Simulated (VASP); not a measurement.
# Nb (Im-3m) in VASP: single point with r2SCAN

Aim: the single point of Nb with r2SCAN.

All numbers are computed with VASP 6.6.1; they aren't measurements. Logs are shortened: lines on timing, memory, paths and dates and some standing lists are left out, and cuts for length are marked.

## (1) The cell of the first run

The structure is cubic, space group Im-3m (No. 229). Conventional cell: a = 2.962 Å, b = 2.962 Å, c = 2.962 Å, α = 90.00°, β = 90.00°, γ = 90.00°. Nb (site symmetry m-3m) has 14 Nb at 2.57 to 2.96 Å within 3.4 Å.

## (2) Single point, r2SCAN (13.00 Å³/atom)

POSCAR

```
Nb
1.0
   -1.4810969244      1.4810969244      1.4810969244
    1.4810969244     -1.4810969244      1.4810969244
    1.4810969244      1.4810969244     -1.4810969244
Nb
1
Direct
    0.0000000000      0.0000000000      0.0000000000
```

INCAR.step1

```
SYSTEM = Nb
  PREC = Accurate
  ENCUT = 550
  ISMEAR = -1
  SIGMA = 0.1
  LREAL = .False.
  LASPH = .True.
  NELM = 120
  NBANDS = 12
  GGA = PE
  ALGO = Normal
  EDIFF = 1E-5
  LWAVE = .True.
  LCHARG = .False.
  GGA_COMPAT = .False.
```

INCAR.step2

```
SYSTEM = Nb
  PREC = Accurate
  ENCUT = 550
  EDIFF = 1E-6
  ISMEAR = -1
  SIGMA = 0.1
  LREAL = .False.
  LASPH = .True.
  NELM = 120
  ALGO = Normal
  ISIF = 2
  LWAVE = .False.
  LCHARG = .False.
  METAGGA = R2SCAN
  LMIXTAU = .True.
  NBANDS = 12
  ISTART = 1
  GGA_COMPAT = .False.
```

KPOINTS

```
regular mesh
0
Gamma
  18 18 18
  0 0 0
```

Potentials or basis: VASP PAW PBE potentials, release 64 (Nb_sv).

Command:

```sh
$ cat potpaw_PBE.64/Nb_sv/POTCAR > POTCAR
$ cp INCAR.step1 INCAR
$ mpirun -np 1 vasp_std > vasp.out
$ cp INCAR.step2 INCAR
$ mpirun -np 1 vasp_std > vasp.out
```

OUTCAR:

```text
SYSTEM = Nb
   PREC = Accurate
   ENCUT = 550
   EDIFF = 1E-6
   ISMEAR = -1
   LREAL = .False.
   LASPH = .True.
   NELM = 120
   ISIF = 2
   METAGGA = R2SCAN
   ISTART = 1

 ion  position               nearest neighbor table
   1  0.000  0.000  0.000-

  LATTYP: Found a body centered cubic cell.
 ALAT       =     2.9621938488

  Lattice vectors:

 A1 = (  -1.4810969244,   1.4810969244,   1.4810969244)
 A2 = (   1.4810969244,  -1.4810969244,   1.4810969244)
 A3 = (   1.4810969244,   1.4810969244,  -1.4810969244)

Analysis of symmetry for initial positions (statically):
=====================================================================
 Subroutine PRICEL returns:
 Original cell was already a primitive cell.

 Routine SETGRP: Setting up the symmetry group for a
 body centered cubic supercell.

 Subroutine GETGRP returns: Found 48 space group operations
 (whereof 48 operations were pure point group operations)
 out of a pool of 48 trial point group operations.

The static configuration has the point symmetry O_h .

Analysis of symmetry for dynamics (positions and initial velocities):
=====================================================================
 Subroutine PRICEL returns:
 Original cell was already a primitive cell.

 Routine SETGRP: Setting up the symmetry group for a
 body centered cubic supercell.

 Subroutine GETGRP returns: Found 48 space group operations
 (whereof 48 operations were pure point group operations)
 out of a pool of 48 trial point group operations.

The dynamic configuration has the point symmetry O_h .

 Subroutine INISYM returns: Found 48 space group operations
 (whereof 48 operations are pure point group operations),
 and found     1 'primitive' translations

----------------------------------------------------------------------------------------

                                     Primitive cell

  volume of cell :      12.9960

  direct lattice vectors                    reciprocal lattice vectors
    -1.481096924  1.481096924  1.481096924     0.000000000  0.337587630  0.337587630
     1.481096924 -1.481096924  1.481096924     0.337587630  0.000000000  0.337587630
     1.481096924  1.481096924 -1.481096924     0.337587630  0.337587630  0.000000000

  length of vectors
     2.565335124  2.565335124  2.565335124     0.477421004  0.477421004  0.477421004

  position of ions in fractional coordinates (direct lattice)
     0.000000000  0.000000000  0.000000000

  ion indices of the primitive-cell ions
   primitive index   ion index
                 1           1

----------------------------------------------------------------------------------------

 KPOINTS: regular mesh

Automatic generation of k-mesh.
 Grid dimensions read from file:
 generate k-points for:   18   18   18

 Generating k-lattice:

  Cartesian coordinates                     Fractional coordinates (reciprocal lattice)
     0.000000000  0.018754868  0.018754868     0.055555556  0.000000000  0.000000000
     0.018754868  0.000000000  0.018754868     0.000000000  0.055555556  0.000000000
     0.018754868  0.018754868  0.000000000     0.000000000  0.000000000  0.055555556

  Length of vectors
     0.026523389  0.026523389  0.026523389

  Shift w.r.t. Gamma in fractional coordinates (k-lattice)
     0.000000000  0.000000000  0.000000000

 Subroutine IBZKPT returns following result:
 ===========================================

 Found    195 irreducible k-points:

 Following reciprocal coordinates:
            Coordinates               Weight
  0.000000  0.000000  0.000000      1.000000
  0.055556  0.000000  0.000000     12.000000
  0.111111  0.000000  0.000000     12.000000
  0.166667  0.000000  0.000000     12.000000
  0.222222  0.000000  0.000000     12.000000
  0.277778  0.000000  0.000000     12.000000
[... 16 lines left out ...]
  0.333333  0.111111  0.000000     48.000000
  0.388889  0.111111  0.000000     48.000000
 [... further k-points ...]
   k-points           NKPTS =    195   k-points in BZ     NKDIM =    195   number of bands    NBANDS=     12
   number of dos      NEDOS =    301   number of ions     NIONS =      1
   total plane-waves  NPLWV =   8000
   dimension x,y,z NGX =    20 NGY =   20 NGZ =   20
   dimension x,y,z NGXF=    40 NGYF=   40 NGZF=   40
   ions per type =               1
   NGX,Y,Z   is equivalent  to a cutoff of  12.96, 12.96, 12.96 a.u.
   NGXF,Y,Z  is equivalent  to a cutoff of  25.92, 25.92, 25.92 a.u.
 SYSTEM =  Nb
   PREC   = accura    normal or accurate (medium, high low for compatibility)
   ISTART =      1    job   : 0-new  1-cont  2-samecut
   ICHARG =      0    charge: 1-file 2-atom 10-const
   ISPIN  =      1    spin polarized calculation?
   LNONCOLLINEAR =      F non collinear calculations
   LSORBIT =      F    spin-orbit coupling
   LASPH  =      T    aspherical Exc in radial PAW
   ENCUT  =  550.0 eV  40.42 Ry    6.36 a.u.   4.91  4.91  4.91*2*pi/ulx,y,z
   NELM   =    120;   NELMIN=  2; NELMDL=  0     # of ELM steps
   EDIFF  = 0.1E-05   stopping-criterion for ELM
   LREAL  =      F    real-space projection
   EDIFFG = 0.1E-04   stopping-criterion for IOM
   NSW    =      0    number of steps for IOM
   IBRION =     -1    ionic relax: 0-MD 1-quasi-New 2-CG
   NFREE  =      0    steps in history (QN), initial steepest desc. (CG)
   ISIF   =      2    stress and relaxation
   ISYM   =      2    0-nonsym 1-usesym 2-fastsym
   POTIM  = 0.5000    time-step for ionic-motion
   TEBEG  =    0.0;   TEEND  =   0.0 temperature during run
   PSTRESS=    0.0 pullay stress
   NELECT =      13.0000    total number of electrons
   NUPDOWN=      -1.0000    fix difference up-down
   EMIN   =  10.00;   EMAX   =-10.00  energy-range for DOS
   EFERMI =   0.00;   METHOD = LEGACY
   ISMEAR =    -1;   SIGMA  =   0.10  broadening in eV -4-tet -1-fermi 0-gaus
   EFERMI_NEDOS =   21; number of points for ismear=-14 and -15
   IALGO  =     38    algorithm
   IMIX   =      4    mixing-type and parameters
     AMIX     =   0.40;   BMIX     =  1.00
     AMIX_MAG =   1.60;   BMIX_MAG =  1.00
  volume/ion in A,a.u.               =      13.00        87.70
  Fermi-wavevector in a.u.,A,eV,Ry     =   1.637266  3.093983 36.472303  2.680639
  Thomas-Fermi vector in A             =   2.728434
   LORBIT       =      0    0 simple, 1 ext, 2 COOP (PROOUT), +10 PAW based schemes
   METAGGA = R2SCAN    functional components
   LHFCALC =     F    Hartree Fock is set to
   AEXX    =    0.0000 exact exchange contribution
   IVDW    =     0    specifies the selected vdW correction
   LEPSILON=     F    determine dielectric tensor
   LRPA    =     F    only Hartree local field effects (RPA)
 non-spin polarized calculation
  energy-cutoff  :      550.00
  volume of cell :       13.00
 maximum number of plane-waves:       394
   NGX =  9   NGY =  9   NGZ =  9

 number of electron      13.0000001 magnetization

 Free energy of the ion-electron system (eV)
  ---------------------------------------------------
  ext. energy  EPLUGINS =         0.00000000
  ---------------------------------------------------
  free energy    TOTEN  =       -23.62298221 eV

  energy without entropy =      -23.59628717  energy(sigma->0) =      -23.60963469

 E-fermi :  16.5849     XC(G=0): -15.6413

 val. band max:       16.5650281464   @ k =  -0.2778   0.3333   0.1667
 cond. band min:      16.6031956039   @ k =  -0.3333   0.5000   0.0556
 fundamental gap:      0.0381674575
 Fermi energy:        16.5849205339

 k-point     1 :       0.0000    0.0000    0.0000
  band No.  band energies     occupation
      1     -39.8307      2.00000
      2     -13.0755      2.00000
      3     -13.0755      2.00000
      4     -13.0755      2.00000
      5      10.1014      2.00000
      6      16.5291      1.27226
      7      16.5291      1.27226
      8      16.5291      1.27226
      9      20.8701      0.00000
     10      20.8701      0.00000
     11      32.0006      0.00000
     12      32.0006      0.00000

 k-point     2 :       0.0556    0.0000    0.0000
  band No.  band energies     occupation
      1     -39.8052      2.00000
      2     -13.2031      2.00000
      3     -13.1116      2.00000
      4     -13.0777      2.00000
      5      10.3033      2.00000
      6      16.3923      1.74562
      7      16.4974      1.41148
      8      16.7236      0.39999
      9      20.6227      0.00000
     10      20.8585      0.00000
     11      32.1939      0.00000
     12      32.3361      0.00000

 k-point     3 :       0.1111    0.0000    0.0000
  band No.  band energies     occupation
      1     -39.7311      2.00000
      2     -13.5625      2.00000
      3     -13.2143      2.00000
      4     -13.0840      2.00000
      5      10.8551      2.00000
      6      16.0210      1.99291
      7      16.3743      1.78304
      8      17.2984      0.00159
      9      20.1423      0.00000
     10      20.8415      0.00000
     11      32.7059      0.00000
     12      33.3024      0.00000
[... 286 lines left out ...]
 k-point    23 :       0.3333    0.1111    0.0000
  band No.  band energies     occupation
      1     -38.9989      2.00000
      2     -16.2937      2.00000
      3     -14.2013      2.00000
      4     -13.3008      2.00000
      5      11.7770      2.00000
      6      13.7837      2.00000
      7      18.1503      0.00000
      8      20.7461      0.00000
      9      22.4537      0.00000
     10      25.4187      0.00000
     11      31.6330      0.00000
     12      35.5750      0.00000

 k-point    24 :       0.3889    0.1111    0.0000
  band No.  band energies     occupation
      1     -38.9188      2.00000
      2     -16.5439      2.00000
      3     -14.3133      2.00000
      4     -13.3107      2.00000
      5      11.4891      2.00000
      6      13.6067      2.00000
      7      18.9737      0.00000
      8      20.9527      0.00000
      9      22.9048      0.00000
     10      26.7039      0.00000
     11      30.9896      0.00000
     12      34.8157      0.00000

 [... further k-points ...]

------------------------ aborting loop because EDIFF is reached ----------------------------------------

  FORCE on cell =-STRESS in cart. coord.  units (eV):
  Direction    XX          YY          ZZ          XY          YZ          ZX
  --------------------------------------------------------------------------------------
  -------------------------------------------------------------------------------------
  Total        8.2949812      8.2949812      8.2949812      0.0000000      0.0000000      0.0000000
  in kB     1022.6230049   1022.6230049   1022.6230049      0.0000000      0.0000000      0.0000000
  external PRESSURE =    1022.6230049 kB  Pullay stress =       0.0000000 kB

 VOLUME and BASIS-vectors are now :
 -----------------------------------------------------------------------------
  energy-cutoff  :      550.00
  volume of cell :       13.00
      direct lattice vectors                 reciprocal lattice vectors
    -1.481096924  1.481096924  1.481096924     0.000000000  0.337587630  0.337587630
     1.481096924 -1.481096924  1.481096924     0.337587630  0.000000000  0.337587630
     1.481096924  1.481096924 -1.481096924     0.337587630  0.337587630  0.000000000

 POSITION                                       TOTAL-FORCE (eV/Angst)
 -----------------------------------------------------------------------------------
      0.00000      0.00000      0.00000        -0.000000     -0.000000      0.000000
 -----------------------------------------------------------------------------------
    total drift:                                0.000000     -0.000000      0.000000

  FREE ENERGIE OF THE ION-ELECTRON SYSTEM (eV)
  ---------------------------------------------------
  free  energy   TOTEN  =       -23.6229822149 eV

  energy  without entropy=      -23.5962871730  energy(sigma->0) =      -23.60963469
```

Wall time 59 s (1 thread of Intel Xeon 8481C, shared host); peak memory 0.15 GiB.

What came out:

| Property | Result |
| --- | --- |
| Free energy | -23.6230 eV |
| Pressure | 102.3 GPa |
| Band gap on the k mesh | zero (an odd number of electrons rules out a gap without spin polarisation) |

Levels at points of the mesh, in eV from the Fermi level:
```tsv
k point	band 5	band 6	band 7	band 8	band 9	band 10
(0.00, 0.00, 0.00)	-6.48	-0.06	-0.06	-0.06	4.29	4.29
(0.50, 0.00, 0.00)	-5.75	-3.27	4.66	4.68	5.68	9.59
(0.50, 0.50, 0.50)	-6.59	-6.59	8.23	8.23	8.23	12.93
```

Caveat: the cell stands under pressure; the PAW data sets were made with another functional, which shifts forces and pressure a little.

The gap in the log of VASP goes by the Fermi energy; the results here count the filled bands.